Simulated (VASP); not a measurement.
**ZnS: elastic constants with PBEsol**

ZnS:

```xyz
2
Lattice="0.0000 2.5285 2.5285 2.5285 0.0000 2.5285 2.5285 2.5285 0.0000" Properties=species:S:1:pos:R:3 pbc="T T T"
Zn    3.7927    3.7927    3.7927
S     0.0000    0.0000    0.0000
```

```
Program                   : VASP 6.6.1
Task                      : elastic constants
Functional                : PBEsol
Potentials or basis       : VASP PAW PBE potentials, release 64 (Zn, S)
Cutoff                    : 600 eV
k mesh                    : 8 × 8 × 8
Occupations               : gaussian, width 0.01 eV
Spin                      : no spin polarisation
Dipole correction         : no
Ions in elastic constants : relaxed
Further INCAR settings    : ALGO = Normal; EDIFF = 1e-08; IBRION = 6; POTIM = 0.015; NSW = 1; ISIF = 3
```

```yaml
Elastic_constants_C11_C12_C44: 180, 152, 41 GPa
Voigt_bulk_modulus: 161 GPa
Highest_phonon_frequency_at_Γ_LO-TO_splitting_left_out: 371 cm⁻¹
```

Phonon frequencies in cm⁻¹ (negative: imaginary):
| q point | frequencies |
| --- | --- |
| (0.000, 0.000, 0.000) | 0 0 0 371 371 371 |

Elastic tensor in Voigt notation (GPa, in the Cartesian axes of the cell as first typed):
```
180 152 152   0   0   0
152 180 152   0   0   0
152 152 180   0   0   0
  0   0   0  41   0   0
  0   0   0   0  41   0
  0   0   0   0   0  41
```

Clamped-ion elastic tensor (GPa):
```
180 152 152   0   0   0
152 180 152   0   0   0
152 152 180   0   0   0
  0   0   0 134   0   0
  0   0   0   0 134   0
  0   0   0   0   0 134
```

It took 7.1 min on 1 thread of Intel(R) Xeon(R) 6975P-C (Granite Rapids) (shared host), peak memory 0.29 GiB.

On the elastic constants: the cell is under a pressure of 20.3 GPa, the mean of the first three numbers on OUTCAR's first "in kB" line. By the convention of its IBRION = 6 tables, VASP leaves the pressure out of the nine constants of the upper-left block (C11, C12, …, C33). The slopes of stress against strain, which give the moduli and decide stability, include it. So 20.3 GPa was added to those nine, and the others, such as C44, are unchanged. That makes C11 180 GPa in place of 160, and the Voigt bulk modulus 161 GPa in place of 141.

Caveat: the cell is under stress, which shifts elastic constants; the PAW data sets were made with another functional, which shifts forces and pressure a little.
